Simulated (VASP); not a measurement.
A run of VASP 6.6.1 is set up as follows.

INCAR

```
SYSTEM = MgSi
  PREC = Accurate
  ENCUT = 520
  EDIFF = 1E-6
  ISMEAR = 1
  SIGMA = 0.1
  LREAL = .FALSE.
  LASPH = .TRUE.
  NELM = 100
  ALGO = Normal
  ISIF = 2
  LWAVE = .FALSE.
  LCHARG = .FALSE.
  GGA = PS
  NBANDS = 10
```

The input KPOINTS:

```
regular mesh
0
G
  7 7 5
  0 0 0
```

POSCAR

```
MgSi
1.0
    2.9169153833     -0.0222770051     -0.0116293178
   -0.0222770051      2.9164546179     -0.0009515807
   -0.0163972380     -0.0013422296      4.0736268344
Mg Si
1 1
Direct
    0.0639900000      0.9788700000      0.9916700000
    0.5234600000      0.4966400000      0.4804500000
```

Potentials or basis: VASP PAW PBE potentials, release 64 (Mg, Si).

Command:

```sh
$ cat potpaw_PBE.64/Mg/POTCAR potpaw_PBE.64/Si/POTCAR > POTCAR
$ mpirun -np 1 vasp_std > vasp.out
```

Task: Predict the band gap on the k mesh.

Result: Zero (band 3 reaches 10.70 eV, above the bottom of band 4 at 4.77 eV).

Task: Predict the pressure.

Result: -1.6 GPa.

Task: What does it give for the largest force?

Result: 0.308 eV/Å.

Stress tensor (GPa, compression positive):
```
-3.11 -0.04  0.62
-0.04 -3.05 -0.08
 0.62 -0.08  1.36
```

Caveat: the PAW data sets were made with another functional, which shifts forces and pressure a little.

Run time: the PBEsol single point behind this (2 atoms in its input) needed 17 s (wall time) on one MPI rank of Intel Xeon 6975P-C. The host was shared with other jobs.
